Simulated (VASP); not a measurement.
# SnO (R-3m) in VASP: a series of runs

The runs below take SnO through single point, with HSE06, PBE.

Program: VASP 6.6.1. These are calculated values, not measurements. Logs are shortened: lines on timing, memory, paths and dates and some standing lists are left out, and cuts for length are marked.

### 1 The cell of the first run

It takes space group R-3m (No. 166, trigonal). Conventional cell: a = 4.495 Å, b = 4.495 Å, c = 5.103 Å, α = 90.00°, β = 90.00°, γ = 120.00°. Within 3.4 Å of Sn (site symmetry -3m) lie 8 O at 2.55 to 2.73 Å and 6 Sn at 3.10 Å. Within 3.4 Å of O (site symmetry -3m) lie 8 Sn at 2.55 to 2.73 Å and 6 O at 3.10 Å.

### 2 Single point, HSE06 (epitaxial 111 strain +2.4%)

The input, POSCAR:

```
SnO
1.0
    3.1009230011     -0.0772758843     -0.0772758843
   -0.0772758843      3.1009230011     -0.0772758843
   -0.0772758843     -0.0772758843      3.1009230011
Sn O
1 1
Direct
    0.0000000000      0.0000000000      0.0000000000
    0.5000000000      0.5000000000      0.5000000000
```

The input, INCAR.step1:

```
  PREC = Accurate
  ENCUT = 520
  EDIFF = 1E-5
  ISMEAR = -1
  SIGMA = 0.02
  LREAL = False
  LASPH = True
  NELM = 120
  ALGO = Normal
  ISIF = 2
  LWAVE = True
  LCHARG = False
  GGA = PE
  NBANDS = 17
  GGA_COMPAT = False
```

The input, INCAR.step2:

```
  PREC = Accurate
  ENCUT = 520
  EDIFF = 1E-6
  ISMEAR = -1
  SIGMA = 0.02
  LREAL = False
  LASPH = True
  NELM = 120
  ALGO = Normal
  ISIF = 2
  LWAVE = False
  LCHARG = False
  GGA = PE
  LHFCALC = True
  HFSCREEN = 0.2079
  PRECFOCK = Normal
  ISTART = 1
  NBANDS = 17
  GGA_COMPAT = False
```

The input, KPOINTS:

```
regular mesh
0
Gamma
  6 6 6
```

Potentials or basis: VASP PAW PBE potentials, release 64 (Sn_d, O).

Started as:

```sh
cat potpaw_PBE.64/Sn_d/POTCAR potpaw_PBE.64/O/POTCAR > POTCAR
cp INCAR.step1 INCAR
mpirun -np 1 vasp_std > vasp.out
cp INCAR.step2 INCAR
mpirun -np 1 vasp_std > vasp.out
```

OUTCAR:

```text
PREC = Accurate
   ENCUT = 520
   EDIFF = 1E-6
   ISMEAR = -1
   LREAL = False
   LASPH = True
   NELM = 120
   ISIF = 2
   GGA = PE
   LHFCALC = True
   HFSCREEN = 0.2079
   PRECFOCK = Normal
   ISTART = 1

 ion  position               nearest neighbor table
   1  0.000  0.000  0.000-   2 2.55   2 2.55   2 2.73   2 2.73   2 2.73   2 2.73   2 2.73   2 2.73

   2  0.500  0.500  0.500-   1 2.55   1 2.55   1 2.73   1 2.73   1 2.73   1 2.73   1 2.73   1 2.73

  LATTYP: Found a trigonal (rhomboedric) cell.
 ALAT       =     3.1028481406
 COS(alpha) =    -0.0491584921

  Lattice vectors:

 A1 = (   3.1009230011,  -0.0772758843,  -0.0772758843)
 A2 = (  -0.0772758843,   3.1009230011,  -0.0772758843)
 A3 = (  -0.0772758843,  -0.0772758843,   3.1009230011)

Analysis of symmetry for initial positions (statically):
=====================================================================
 Subroutine PRICEL returns:
 Original cell was already a primitive cell.

 Routine SETGRP: Setting up the symmetry group for a
 trigonal (rhombohedral) supercell.

 Subroutine GETGRP returns: Found 12 space group operations
 (whereof 12 operations were pure point group operations)
 out of a pool of 12 trial point group operations.

The static configuration has the point symmetry D_3d.

Analysis of symmetry for dynamics (positions and initial velocities):
=====================================================================
 Subroutine PRICEL returns:
 Original cell was already a primitive cell.

 Routine SETGRP: Setting up the symmetry group for a
 trigonal (rhombohedral) supercell.

 Subroutine GETGRP returns: Found 12 space group operations
 (whereof 12 operations were pure point group operations)
 out of a pool of 12 trial point group operations.

The dynamic configuration has the point symmetry D_3d.

 Subroutine INISYM returns: Found 12 space group operations
 (whereof 12 operations are pure point group operations),
 and found     1 'primitive' translations

----------------------------------------------------------------------------------------

                                     Primitive cell

  volume of cell :      29.7611

  direct lattice vectors                    reciprocal lattice vectors
     3.100923001 -0.077275884 -0.077275884     0.322895928  0.008252308  0.008252308
    -0.077275884  3.100923001 -0.077275884     0.008252308  0.322895928  0.008252308
    -0.077275884 -0.077275884  3.100923001     0.008252308  0.008252308  0.322895928

  length of vectors
     3.102848141  3.102848141  3.102848141     0.323106764  0.323106764  0.323106764

  position of ions in fractional coordinates (direct lattice)
     0.000000000  0.000000000  0.000000000
     0.500000000  0.500000000  0.500000000

  ion indices of the primitive-cell ions
   primitive index   ion index
                 1           1
                 2           2

----------------------------------------------------------------------------------------

 KPOINTS: regular mesh

Automatic generation of k-mesh.
 Grid dimensions read from file:
 generate k-points for:    6    6    6

 Generating k-lattice:

  Cartesian coordinates                     Fractional coordinates (reciprocal lattice)
     0.053815988  0.001375385  0.001375385     0.166666667 -0.000000000  0.000000000
     0.001375385  0.053815988  0.001375385    -0.000000000  0.166666667  0.000000000
     0.001375385  0.001375385  0.053815988     0.000000000  0.000000000  0.166666667

  Length of vectors
     0.053851127  0.053851127  0.053851127

  Shift w.r.t. Gamma in fractional coordinates (k-lattice)
     0.000000000  0.000000000  0.000000000

 Subroutine IBZKPT returns following result:
 ===========================================

 Found     32 irreducible k-points:

 Following reciprocal coordinates:
            Coordinates               Weight
  0.000000  0.000000  0.000000      1.000000
  0.166667  0.000000  0.000000      6.000000
  0.333333 -0.000000  0.000000      6.000000
  0.500000  0.000000  0.000000      3.000000
  0.166667  0.166667  0.000000      6.000000
  0.333333  0.166667  0.000000     12.000000
[... 16 lines left out ...]
  0.500000  0.500000  0.166667      6.000000
 -0.333333  0.500000  0.166667     12.000000
 [... further k-points ...]
   k-points           NKPTS =     32   k-points in BZ     NKDIM =    216   number of bands    NBANDS=     17
   number of dos      NEDOS =    301   number of ions     NIONS =      2
   total plane-waves  NPLWV =  13824
   dimension x,y,z NGX =    24 NGY =   24 NGZ =   24
   dimension x,y,z NGXF=    48 NGYF=   48 NGZF=   48
   ions per type =               1   1
   NGX,Y,Z   is equivalent  to a cutoff of  12.86, 12.86, 12.86 a.u.
   NGXF,Y,Z  is equivalent  to a cutoff of  25.72, 25.72, 25.72 a.u.
 SYSTEM =  unknown system
   PREC   = accura    normal or accurate (medium, high low for compatibility)
   ISTART =      1    job   : 0-new  1-cont  2-samecut
   ICHARG =      0    charge: 1-file 2-atom 10-const
   ISPIN  =      1    spin polarized calculation?
   LNONCOLLINEAR =      F non collinear calculations
   LSORBIT =      F    spin-orbit coupling
   LASPH  =      T    aspherical Exc in radial PAW
   ENCUT  =  520.0 eV  38.22 Ry    6.18 a.u.   5.77  5.77  5.77*2*pi/ulx,y,z
   NELM   =    120;   NELMIN=  2; NELMDL=  0     # of ELM steps
   EDIFF  = 0.1E-05   stopping-criterion for ELM
   LREAL  =      F    real-space projection
   EDIFFG = 0.1E-04   stopping-criterion for IOM
   NSW    =      0    number of steps for IOM
   IBRION =     -1    ionic relax: 0-MD 1-quasi-New 2-CG
   NFREE  =      0    steps in history (QN), initial steepest desc. (CG)
   ISIF   =      2    stress and relaxation
   ISYM   =      3    0-nonsym 1-usesym 2-fastsym
   POTIM  = 0.5000    time-step for ionic-motion
   TEBEG  =    0.0;   TEEND  =   0.0 temperature during run
   PSTRESS=    0.0 pullay stress
   NELECT =      20.0000    total number of electrons
   NUPDOWN=      -1.0000    fix difference up-down
   EMIN   =  10.00;   EMAX   =-10.00  energy-range for DOS
   EFERMI =   0.00;   METHOD = LEGACY
   ISMEAR =    -1;   SIGMA  =   0.02  broadening in eV -4-tet -1-fermi 0-gaus
   EFERMI_NEDOS =   21; number of points for ismear=-14 and -15
   IALGO  =     38    algorithm
   IMIX   =      1    mixing-type and parameters
     AMIX     =   0.40;   BMIX     =  1.00
     AMIX_MAG =   1.60;   BMIX_MAG =  1.00
  volume/ion in A,a.u.               =      14.88       100.42
  Fermi-wavevector in a.u.,A,eV,Ry     =   1.433953  2.709779 27.976594  2.056222
  Thomas-Fermi vector in A             =   2.553415
   LORBIT       =      0    0 simple, 1 ext, 2 COOP (PROOUT), +10 PAW based schemes
   GGA     = PE    functional components
   LHFCALC =     T    Hartree Fock is set to
   PRECFOCK=normal    Normal, Fast or Accurate (Low or Medium for compatibility)
   ENCUT4O =  -1.0   cutoff for four orbital integrals eV
   NKREDX  =     1    reduce k-point grid by
   NKREDY  =     1    reduce k-point grid by
   NKREDZ  =     1    reduce k-point grid by
   AEXX    =    0.2500 exact exchange contribution
   HFSCREEN=    0.2079 screening length (either q_TF or 0.3 A-1)
   HFSCREENC=   0.2079 screening length for correlation (either q_TF or 0.3 A-1)
   ENCUTFOCK=  -1.0 apply spherical cutoff to Coloumb kernel
   IVDW    =     0    specifies the selected vdW correction
   LEPSILON=     F    determine dielectric tensor
   LRPA    =     F    only Hartree local field effects (RPA)
 non-spin polarized calculation
  energy-cutoff  :      520.00
  volume of cell :       29.76
 maximum number of plane-waves:       816
  NGX = 18; NGY = 18; NGZ = 18

 number of electron      20.0000003 magnetization

 Free energy of the ion-electron system (eV)
  ---------------------------------------------------
  ext. energy  EPLUGINS =         0.00000000
  ---------------------------------------------------
  free energy    TOTEN  =       -12.09556280 eV

  energy without entropy =      -12.09556137  energy(sigma->0) =      -12.09556208

 E-fermi :   8.0910     XC(G=0):  -9.3828

 val. band max:        7.8831293025   @ k =   0.5000   0.1667  -0.0000
 cond. band min:       8.2630613885   @ k =   0.5000   0.5000   0.5000
 fundamental gap:      0.3799320860
 Fermi energy:         8.0910203286

 k-point     1 :       0.0000    0.0000    0.0000
  band No.  band energies     occupation
      1     -15.7851      2.00000
      2     -15.7851      2.00000
      3     -15.4202      2.00000
      4     -15.4202      2.00000
      5     -15.3979      2.00000
      6     -12.2120      2.00000
[... 9 lines left out ...]
     16      28.0468      0.00000
     17      28.3862      0.00000

 k-point     2 :       0.1667    0.0000    0.0000
  band No.  band energies     occupation
      1     -15.7813      2.00000
      2     -15.7168      2.00000
      3     -15.4434      2.00000
      4     -15.4354      2.00000
      5     -15.4050      2.00000
      6     -12.0434      2.00000
[... 9 lines left out ...]
     16      25.8413      0.00000
     17      27.8169      0.00000

 k-point     3 :       0.3333   -0.0000    0.0000
  band No.  band energies     occupation
      1     -15.7740      2.00000
      2     -15.5811      2.00000
      3     -15.4892      2.00000
      4     -15.4819      2.00000
      5     -15.4022      2.00000
      6     -11.6718      2.00000
[... 9 lines left out ...]
     16      23.9377      0.00000
     17      26.6987      0.00000

 k-point     4 :       0.5000    0.0000    0.0000
  band No.  band energies     occupation
      1     -15.7706      2.00000
      2     -15.5175      2.00000
      3     -15.5117      2.00000
      4     -15.5030      2.00000
      5     -15.3987      2.00000
      6     -11.4652      2.00000
[... 9 lines left out ...]
     16      26.4022      0.00000
     17      26.7142      0.00000
[... 343 lines left out ...]
      1     -15.6697      2.00000
      2     -15.5447      2.00000
      3     -15.5317      2.00000
      4     -15.5066      2.00000
      5     -15.4529      2.00000
      6     -11.3843      2.00000
[... 9 lines left out ...]
     16      24.9840      0.00000
     17      25.7255      0.00000

 k-point    23 :       0.5000    0.5000    0.1667
  band No.  band energies     occupation
      1     -15.7131      2.00000
      2     -15.5668      2.00000
      3     -15.5398      2.00000
      4     -15.5033      2.00000
      5     -15.3238      2.00000
      6     -10.7760      2.00000
[... 9 lines left out ...]
     16      23.4879      0.00000
     17      28.5202      0.00000

 k-point    24 :      -0.3333    0.5000    0.1667
  band No.  band energies     occupation
      1     -15.6651      2.00000
      2     -15.5807      2.00000
      3     -15.5337      2.00000
      4     -15.4936      2.00000
      5     -15.3819      2.00000
      6     -10.9406      2.00000
[... 9 lines left out ...]
     16      23.4663      0.00000
     17      26.9066      0.00000

 [... further k-points ...]

------------------------ aborting loop because EDIFF is reached ----------------------------------------

  FORCE on cell =-STRESS in cart. coord.  units (eV):
  Direction    XX          YY          ZZ          XY          YZ          ZX
  --------------------------------------------------------------------------------------
  -------------------------------------------------------------------------------------
  Total        0.0659825      0.0659825      0.0659825     -0.0652010     -0.0652010     -0.0652010
  in kB        3.5521349      3.5521349      3.5521349     -3.5100647     -3.5100647     -3.5100647
  external PRESSURE =       3.5521349 kB  Pullay stress =       0.0000000 kB

 VOLUME and BASIS-vectors are now :
 -----------------------------------------------------------------------------
  energy-cutoff  :      520.00
  volume of cell :       29.76
      direct lattice vectors                 reciprocal lattice vectors
     3.100923001 -0.077275884 -0.077275884     0.322895928  0.008252308  0.008252308
    -0.077275884  3.100923001 -0.077275884     0.008252308  0.322895928  0.008252308
    -0.077275884 -0.077275884  3.100923001     0.008252308  0.008252308  0.322895928

 POSITION                                       TOTAL-FORCE (eV/Angst)
 -----------------------------------------------------------------------------------
      0.00000      0.00000      0.00000        -0.000000      0.000000      0.000000
      1.47319      1.47319      1.47319         0.000000     -0.000000      0.000000
 -----------------------------------------------------------------------------------
    total drift:                                0.000007     -0.000003     -0.000002

  FREE ENERGIE OF THE ION-ELECTRON SYSTEM (eV)
  ---------------------------------------------------
  free  energy   TOTEN  =       -12.0955627954 eV

  energy  without entropy=      -12.0955613666  energy(sigma->0) =      -12.09556208
```

It took 70 min on 1 thread of Intel Xeon 8259CL, shared host; peak memory 0.27 GiB.

What came out:

* Free energy: -12.0956 eV
* Pressure: 0.4 GPa
* Band gap on the k mesh: 0.38 eV (least direct gap 0.92 eV)

Stress tensor (GPa, compression positive):
```
 0.36 -0.35 -0.35
-0.35  0.36 -0.35
-0.35 -0.35  0.36
```

Levels at points of the mesh, in eV from the valence-band top:
```tsv
k point	band 7	band 8	band 9	band 10	band 11	band 12	band 13	band 14
(0.00, 0.00, 0.00)	-7.89	-3.34	-2.79	-2.79	9.19	9.19	9.32	9.32
(0.50, 0.00, 0.00)	-9.74	-2.23	-2.05	-0.48	0.86	8.47	8.53	12.49
(0.50, 0.50, 0.00)	-6.27	-6.07	-4.77	-2.00	4.34	4.86	9.81	11.69
(0.50, 0.50, 0.50)	-3.99	-3.91	-3.91	-0.54	0.38	0.38	1.43	13.72
```

Caveat: the cell differs from its parent crystal (epitaxial 111 strain +2.4%); the structure was generated, so it needn't be the stable form of SnO; the PAW data sets were made with another functional, which shifts forces and pressure a little; spin-orbit coupling is left out, which moves the levels of the heavy elements. A k mesh can miss the band edges.

(Continued in part 2 of 2.)

The gap in the log of VASP goes by the Fermi energy; the results here count the filled bands.